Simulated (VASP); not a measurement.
A run of VASP 6.6.1 is set up as follows.

File INCAR:

```
PREC     = Accurate       # precision mode
ENCUT    = 700            # plane-wave cutoff, eV
EDIFF    = 1E-6           # SCF threshold, eV
ISMEAR   = -1             # smearing method
SIGMA    = 0.02           # smearing width, eV
LREAL    = False          # projectors in reciprocal space
LASPH    = True           # aspherical terms in the spheres
NELM     = 120            # most SCF steps
ALGO     = Normal         # electronic algorithm
ISIF     = 2              # what is computed and relaxed
LWAVE    = False          # write WAVECAR
LCHARG   = True           # write CHGCAR
GGA      = PE             # functional
LELF     = True           # ELF
LVHAR    = True         
NBANDS   = 25             # bands
GGA_COMPAT= False
```

The input KPOINTS:

```
regular mesh
0
Gamma
  12 12 6
```

POSCAR

```
BeCdO2
1.0
    3.0863862451      0.0000000000      0.0000000000
   -1.5431931226      2.6728888942      0.0000000000
    0.0000000000      0.0000000000      5.4817590215
Be Cd O
1 1 2
Direct
    0.3333333333      0.6666666667      0.0144442564
    0.6666666667      0.3333333333      0.5213419239
    0.3333333333      0.6666666667      0.2982652257
    0.6666666667      0.3333333333      0.9159485939
```

Potentials or basis: VASP PAW PBE potentials, release 64 (Be, Cd_sv_GW, O).

Launch:

```console
$ cat potpaw_PBE.64/Be/POTCAR potpaw_PBE.64/Cd_sv_GW/POTCAR potpaw_PBE.64/O/POTCAR > POTCAR
$ mpirun -np 1 vasp_std > vasp.out
```

(1) Estimate the pressure.

(2) Estimate the largest force.

(3) Estimate the band gap on the k mesh.

Results:

(1) -0.1 GPa.

(2) 0.006 eV/Å.

(3) 0.82 eV.

The PBE single point behind this (4 atoms in its input) took 3.6 min of wall time on one MPI rank of Intel Xeon Platinum 8259CL (Skylake/Cascade Lake). The host was shared with other jobs, which can slow a run.
